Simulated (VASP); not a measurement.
# PbO (F-43m) in VASP: G0W0 quasiparticle levels with PBE

Aim: the G0W0 quasiparticle levels of PbO with PBE.

All numbers are computed with VASP 6.6.1; they aren't measurements. Logs are shortened: lines on timing, memory, paths and dates and some standing lists are left out, and cuts for length are marked.

**1. The cell of the first run**

The structure is cubic, space group F-43m (No. 216). The conventional cell has a = 5.598 Å, b = 5.598 Å, c = 5.598 Å, α = 90.00°, β = 90.00°, γ = 90.00°. Within 3.2 Å of Pb (site symmetry -43m) lie 4 O at 2.42 Å. O (site symmetry -43m) has 4 Pb at 2.42 Å within 3.2 Å.

**2. G0W0 quasiparticle levels, PBE**

The input, POSCAR:

```
PbO
1.0
    0.0000000000      2.7987768021      2.7987768021
    2.7987768021      0.0000000000      2.7987768021
    2.7987768021      2.7987768021      0.0000000000
Pb O
1 1
Direct
    0.0000000000      0.0000000000      0.0000000000
    0.2500000000      0.2500000000      0.2500000000
```

The input, INCAR.step1:

```
SYSTEM = PbO
  PREC = Accurate
  ENCUT = 500
  EDIFF = 1E-8
  ISMEAR = 0
  SIGMA = 0.01
  LREAL = .False.
  LASPH = .True.
  NELM = 100
  ALGO = Normal
  LWAVE = .True.
  LCHARG = .False.
  GGA = PE
```

The input, INCAR.step2:

```
SYSTEM = PbO
  PREC = Accurate
  ENCUT = 500
  EDIFF = 1E-8
  ISMEAR = 0
  SIGMA = 0.01
  LREAL = .False.
  LASPH = .True.
  NELM = 1
  ALGO = Exact
  LWAVE = .True.
  LCHARG = .False.
  GGA = PE
  NBANDS = 251
  LOPTICS = .True.
  ISTART = 1
```

The input, INCAR.step3:

```
SYSTEM = PbO
  PREC = Accurate
  ENCUT = 500
  EDIFF = 1E-8
  ISMEAR = 0
  SIGMA = 0.01
  LREAL = .False.
  LASPH = .True.
  ALGO = EVGW0
  LWAVE = .False.
  LCHARG = .False.
  GGA = PE
  NELMGW = 1
  NBANDS = 251
  ENCUTGW = 180.0
  NOMEGA = 96
  PRECFOCK = Fast
  ISTART = 1
  NBANDSGW = 19
  OMEGAMAX = 20
```

The input, KPOINTS:

```
regular mesh
0
Gamma
  6 6 6
  0 0 0
```

Potentials or basis: VASP PAW PBE potentials, release 64 (Pb_d_GW, O_GW).

The run is started by

```bash
$ cat potpaw_PBE.64/Pb_d_GW/POTCAR potpaw_PBE.64/O_GW/POTCAR > POTCAR
$ cp INCAR.step1 INCAR
$ mpirun -np 1 vasp_std > vasp.out
$ cp INCAR.step2 INCAR
$ mpirun -np 1 vasp_std > vasp.out
$ cp INCAR.step3 INCAR
$ mpirun -np 1 vasp_std > vasp.out
```

OUTCAR:

```text
SYSTEM = PbO
   PREC = Accurate
   ENCUT = 500
   EDIFF = 1E-8
   ISMEAR = 0
   LREAL = .False.
   LASPH = .True.
   GGA = PE
   NELMGW = 1
   ENCUTGW = 180.0
   PRECFOCK = Fast
   ISTART = 1

 ion  position               nearest neighbor table
   1  0.000  0.000  0.000-   2 2.42   2 2.42   2 2.42   2 2.42
   2  0.250  0.250  0.250-   1 2.42   1 2.42   1 2.42   1 2.42

  LATTYP: Found a face centered cubic cell.
 ALAT       =     5.5975536042

  Lattice vectors:

 A1 = (   0.0000000000,   2.7987768021,   2.7987768021)
 A2 = (   2.7987768021,   0.0000000000,   2.7987768021)
 A3 = (   2.7987768021,   2.7987768021,   0.0000000000)

Analysis of symmetry for initial positions (statically):
=====================================================================
 Subroutine PRICEL returns:
 Original cell was already a primitive cell.

 Routine SETGRP: Setting up the symmetry group for a
 face centered cubic supercell.

 Subroutine GETGRP returns: Found 24 space group operations
 (whereof 24 operations were pure point group operations)
 out of a pool of 48 trial point group operations.

The static configuration has the point symmetry T_d .

Analysis of symmetry for dynamics (positions and initial velocities):
=====================================================================
 Subroutine PRICEL returns:
 Original cell was already a primitive cell.

 Routine SETGRP: Setting up the symmetry group for a
 face centered cubic supercell.

 Subroutine GETGRP returns: Found 24 space group operations
 (whereof 24 operations were pure point group operations)
 out of a pool of 48 trial point group operations.

The dynamic configuration has the point symmetry T_d .

 Subroutine INISYM returns: Found 24 space group operations
 (whereof 24 operations are pure point group operations),
 and found     1 'primitive' translations

----------------------------------------------------------------------------------------

                                     Primitive cell

  volume of cell :      43.8465

  direct lattice vectors                    reciprocal lattice vectors
     0.000000000  2.798776802  2.798776802    -0.178649473  0.178649473  0.178649473
     2.798776802  0.000000000  2.798776802     0.178649473 -0.178649473  0.178649473
     2.798776802  2.798776802  0.000000000     0.178649473  0.178649473 -0.178649473

  length of vectors
     3.958068112  3.958068112  3.958068112     0.309429964  0.309429964  0.309429964

  position of ions in fractional coordinates (direct lattice)
     0.000000000  0.000000000  0.000000000
     0.250000000  0.250000000  0.250000000

  ion indices of the primitive-cell ions
   primitive index   ion index
                 1           1
                 2           2

----------------------------------------------------------------------------------------

 KPOINTS: regular mesh

Automatic generation of k-mesh.
 Grid dimensions read from file:
 generate k-points for:    6    6    6

 Generating k-lattice:

  Cartesian coordinates                     Fractional coordinates (reciprocal lattice)
    -0.029774912  0.029774912  0.029774912     0.166666667  0.000000000  0.000000000
     0.029774912 -0.029774912  0.029774912     0.000000000  0.166666667  0.000000000
     0.029774912  0.029774912 -0.029774912     0.000000000  0.000000000  0.166666667

  Length of vectors
     0.051571661  0.051571661  0.051571661

  Shift w.r.t. Gamma in fractional coordinates (k-lattice)
     0.000000000  0.000000000  0.000000000

 Subroutine IBZKPT returns following result:
 ===========================================

 Found     16 irreducible k-points:

 Following reciprocal coordinates:
            Coordinates               Weight
  0.000000  0.000000  0.000000      1.000000
  0.166667  0.000000  0.000000      8.000000
  0.333333  0.000000  0.000000      8.000000
  0.500000  0.000000  0.000000      4.000000
  0.166667  0.166667  0.000000      6.000000
  0.333333  0.166667  0.000000     24.000000
[... 8 lines left out ...]
 -0.333333  0.333333  0.166667     24.000000
 -0.333333  0.500000  0.166667     12.000000
   k-points           NKPTS =     16   k-points in BZ     NKDIM =    216   number of bands    NBANDS=    251
   number of dos      NEDOS =    301   number of ions     NIONS =      2
   total plane-waves  NPLWV =  27000
   dimension x,y,z NGX =    30 NGY =   30 NGZ =   30
   dimension x,y,z NGXF=    60 NGYF=   60 NGZF=   60
   ions per type =               1   1
   NGX,Y,Z   is equivalent  to a cutoff of  12.60, 12.60, 12.60 a.u.
   NGXF,Y,Z  is equivalent  to a cutoff of  25.20, 25.20, 25.20 a.u.
 SYSTEM =  PbO
   PREC   = accura    normal or accurate (medium, high low for compatibility)
   ISTART =      1    job   : 0-new  1-cont  2-samecut
   ICHARG =      0    charge: 1-file 2-atom 10-const
   ISPIN  =      1    spin polarized calculation?
   LNONCOLLINEAR =      F non collinear calculations
   LSORBIT =      F    spin-orbit coupling
   LASPH  =      T    aspherical Exc in radial PAW
   ENCUT  =  500.0 eV  36.75 Ry    6.06 a.u.   7.22  7.22  7.22*2*pi/ulx,y,z
   NELM   =     60;   NELMIN=  2; NELMDL=  0     # of ELM steps
   EDIFF  = 0.1E-07   stopping-criterion for ELM
   LREAL  =      F    real-space projection
   EDIFFG = 0.1E-06   stopping-criterion for IOM
   NSW    =      0    number of steps for IOM
   IBRION =     -1    ionic relax: 0-MD 1-quasi-New 2-CG
   NFREE  =      0    steps in history (QN), initial steepest desc. (CG)
   ISIF   =      0    stress and relaxation
   ISYM   =      3    0-nonsym 1-usesym 2-fastsym
   POTIM  = 0.5000    time-step for ionic-motion
   TEBEG  =    0.0;   TEEND  =   0.0 temperature during run
   PSTRESS=    0.0 pullay stress
   NELECT =      22.0000    total number of electrons
   NUPDOWN=      -1.0000    fix difference up-down
   EMIN   =  10.00;   EMAX   =-10.00  energy-range for DOS
   EFERMI =   0.00;   METHOD = LEGACY
   ISMEAR =     0;   SIGMA  =   0.01  broadening in eV -4-tet -1-fermi 0-gaus
   EFERMI_NEDOS =   21; number of points for ismear=-14 and -15
   IALGO  =     38    algorithm
   IMIX   =      4    mixing-type and parameters
     AMIX     =   0.40;   BMIX     =  1.00
     AMIX_MAG =   1.60;   BMIX_MAG =  1.00
  volume/ion in A,a.u.               =      21.92       147.95
  Fermi-wavevector in a.u.,A,eV,Ry     =   1.300881  2.458308 23.025010  1.692291
  Thomas-Fermi vector in A             =   2.432051
   LORBIT       =      0    0 simple, 1 ext, 2 COOP (PROOUT), +10 PAW based schemes
   GGA     = PE    functional components
   LHFCALC =     T    Hartree Fock is set to
   PRECFOCK=fast      Normal, Fast or Accurate (Low or Medium for compatibility)
   ENCUT4O =  -1.0   cutoff for four orbital integrals eV
   NKREDX  =     1    reduce k-point grid by
   NKREDY  =     1    reduce k-point grid by
   NKREDZ  =     1    reduce k-point grid by
   AEXX    =    1.0000 exact exchange contribution
   HFSCREEN=    0.0000 screening length (either q_TF or 0.3 A-1)
   HFSCREENC=   0.0000 screening length for correlation (either q_TF or 0.3 A-1)
   ENCUTFOCK=  -1.0 apply spherical cutoff to Coloumb kernel
   IVDW    =     0    specifies the selected vdW correction
   LEPSILON=     F    determine dielectric tensor
   LRPA    =     F    only Hartree local field effects (RPA)
   LRPAFORCE           =     F    calculate RPA forces
   ENCUTGW             = 180.0    cutoff for response function in eV
   ENCUTGWSOFT         = 144.0    soft cutoff for Coulomb kernel in GW response function in eV
   ENCUTLF             =  -1.0    cutoff for local field effects
   NELMGW              =     1    number of iterations in solving QP/BSE equation
   NELMHF              =     1    number of iterations in the inner HF iteration
   NKREDLFX            =     1    NKREDLFY  =   1   NKREDLFZ  =   1
 non-spin polarized calculation
 Gauss-broadening in eV      SIGMA  =   0.01
  energy-cutoff  :      500.00
  volume of cell :       43.85
 maximum number of plane-waves:      1139
 NGX is ok and might be reduce to    30
   NGX = 15   NGY = 15   NGZ = 15
 maximum number of plane-waves:       259

 QP shifts <psi_nk| G(iteration)W_0 |psi_nk>: iteration 1
 for sc-GW calculations column KS-energies equals QP-energies in previous step
 and V_xc(KS)=  KS-energies - (<T + V_ion + V_H > + <T+V_H+V_ion>^1  + <V_x>^1)

 k-point   1 :       0.0000    0.0000    0.0000
  band No.  KS-energies  QP-energies   sigma(KS)   V_xc(KS)     V^pw_x(r,r')   Z            occupation Imag(sigma)

      1    -136.6833    -159.2605     -28.2751       5.4440     -36.1646       0.6696       2.0000       0.3537
      2     -15.4282     -16.0158     -19.3228     -18.4314     -29.7662       0.6593       2.0000       1.5511
      3     -14.1010     -21.4051     -20.5541      -9.9236     -25.3117       0.6871       2.0000       0.3709
      4     -14.1010     -21.4051     -20.5541      -9.9236     -25.3117       0.6871       2.0000       0.3709
      5     -14.1010     -21.4051     -20.5541      -9.9236     -25.3117       0.6871       2.0000       0.3709
      6     -14.0022     -21.3837     -20.5972      -9.8563     -25.2599       0.6872       2.0000       0.2632
[... 11 lines left out ...]
     18      14.3879      13.9817      -7.6642      -7.1535      -2.3726       0.7954       0.0000      -0.5971
     19      15.8677      15.5891      -6.4491      -6.0858      -1.4167       0.7668       0.0000      -0.5508

 k-point   2 :       0.1667    0.0000    0.0000
  band No.  KS-energies  QP-energies   sigma(KS)   V_xc(KS)     V^pw_x(r,r')   Z            occupation Imag(sigma)

      1    -136.6833    -159.4072     -28.2752       5.4446     -36.1645       0.6739       2.0000       0.3533
      2     -15.4603     -16.5604     -19.5198     -17.8134     -29.5525       0.6446       2.0000       1.4033
      3     -14.0859     -21.4042     -20.5683      -9.9213     -25.3182       0.6874       2.0000       0.3633
      4     -14.0859     -21.4042     -20.5683      -9.9213     -25.3182       0.6874       2.0000       0.3633
      5     -14.0006     -21.3968     -20.5989      -9.8572     -25.2636       0.6885       2.0000       0.2659
      6     -14.0006     -21.3968     -20.5989      -9.8572     -25.2636       0.6885       2.0000       0.2659
[... 11 lines left out ...]
     18      13.8816      13.4355      -7.9303      -7.3659      -2.6902       0.7904       0.0000      -0.5721
     19      17.6751      17.3920      -9.4813      -9.1299      -3.7132       0.8056       0.0000      -0.8930
[... 280 lines left out ...]
      1    -136.6833    -159.4332     -28.2755       5.4447     -36.1646       0.6747       2.0000       0.3520
      2     -15.5749     -17.7014     -19.9478     -16.3511     -29.0428       0.5912       2.0000       1.0444
      3     -14.0594     -21.4017     -20.5488      -9.8780     -25.2644       0.6881       2.0000       0.3185
      4     -14.0242     -21.4067     -20.5906      -9.8841     -25.2930       0.6895       2.0000       0.3120
      5     -13.9923     -21.3933     -20.6152      -9.8671     -25.2946       0.6886       2.0000       0.2791
      6     -13.9701     -21.4101     -20.6636      -9.8904     -25.3496       0.6906       2.0000       0.2922
[... 11 lines left out ...]
     18      16.8780      16.8946      -8.9312      -8.9526      -3.4723       0.7781       0.0000      -0.5912
     19      18.2073      18.1770      -8.9449      -8.9080      -3.3636       0.8232       0.0000      -0.8291

 k-point  16 :      -0.3333    0.5000    0.1667
  band No.  KS-energies  QP-energies   sigma(KS)   V_xc(KS)     V^pw_x(r,r')   Z            occupation Imag(sigma)

      1    -136.6834    -159.2815     -28.2755       5.4438     -36.1646       0.6702       2.0000       0.3520
      2     -15.5845     -17.7678     -19.9704     -16.2514     -29.0043       0.5871       2.0000       1.0219
      3     -14.0517     -21.4224     -20.5205      -9.8503     -25.2109       0.6908       2.0000       0.2984
      4     -14.0219     -21.3874     -20.6119      -9.9029     -25.3341       0.6878       2.0000       0.3173
      5     -13.9769     -21.4105     -20.6305      -9.8665     -25.2978       0.6906       2.0000       0.2766
      6     -13.9615     -21.4058     -20.6894      -9.9053     -25.3847       0.6903       2.0000       0.3020
[... 11 lines left out ...]
     18      17.1188      17.1717      -9.0627      -9.1308      -3.6046       0.7778       0.0000      -0.5847
     19      19.1671      19.3103      -8.9962      -9.1825      -3.4515       0.7681       0.0000      -0.6119
```

Wall time 55 min (1 thread of Intel Xeon Platinum 8488C (Sapphire Rapids), shared host); peak memory 1.6 GiB.

What came out:

| Item | Value |
| --- | --- |
| Quasiparticle gap | 0.51 eV |
| Least direct quasiparticle gap | 0.76 eV |
| Band gap of the starting levels on the mesh | 0.48 eV |
| Least direct gap of the starting levels on the mesh | 0.61 eV |

Caveat: bands, screening cutoff and mesh are small and nothing is extrapolated, so the quasiparticle values aren't converged; the structure was generated, so it needn't be the stable form of PbO; spin-orbit coupling is left out, which moves the levels of the heavy elements.
